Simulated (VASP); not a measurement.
Here is a VASP 6.6.1 calculation.

The input POSCAR:

```
Ti3C2
1.0
    1.5361633256      0.8869043096      7.3770026286
   -1.5361633256      0.8869043096      7.3770026286
    0.0000000000     -1.7738086192      7.3770026286
Ti C
3 2
Direct
    0.0000000000      0.0000000000      0.0000000000
    0.2256272184      0.2256272184      0.2256272184
    0.7743727816      0.7743727816      0.7743727816
    0.3917713611      0.3917713611      0.3917713611
    0.6082286389      0.6082286389      0.6082286389
```

Contents of INCAR.step1:

```
  PREC = Accurate
  ENCUT = 660
  ISMEAR = 0
  SIGMA = 0.1
  LREAL = F
  LASPH = T
  NELM = 120
  NBANDS = 30
  GGA = PE
  ALGO = Normal
  EDIFF = 1E-5
  LWAVE = T
  LCHARG = F
  GGA_COMPAT = F
```

Contents of INCAR.step2:

```
  PREC = Accurate
  ENCUT = 660
  EDIFF = 1E-6
  ISMEAR = 0
  SIGMA = 0.1
  LREAL = F
  LASPH = T
  NELM = 120
  ALGO = Normal
  ISIF = 2
  LWAVE = F
  LCHARG = F
  METAGGA = R2SCAN
  LMIXTAU = T
  NBANDS = 30
  ISTART = 1
  GGA_COMPAT = F
```

Contents of KPOINTS:

```
Automatic mesh
0
Gamma
  6 6 6
```

Potentials or basis: VASP PAW PBE potentials, release 64 (Ti_sv, C).

Run with:

```bash
$ cat potpaw_PBE.64/Ti_sv/POTCAR potpaw_PBE.64/C/POTCAR > POTCAR
$ cp INCAR.step1 INCAR
$ mpirun -np 1 vasp_std > vasp.out
$ cp INCAR.step2 INCAR
$ mpirun -np 1 vasp_std > vasp.out
```

Estimate the band gap on the k mesh.

zero (bands 22 and 23 overlap by 1.23 eV).

Estimate the pressure.

0.7 GPa.

Predict the largest force.

0.102 eV/Å.

Forces on the atoms (eV/Å):
```
Ti   0.000  0.000  0.000
Ti   0.000  0.000 -0.102
Ti   0.000  0.000  0.102
C    0.000  0.000 -0.033
C    0.000  0.000  0.033
```

Caveat: the k points lie up to 0.40 Å⁻¹ apart, too coarse for converged energies and pressures of a metal; the PAW data sets were made with another functional, which shifts forces and pressure a little.
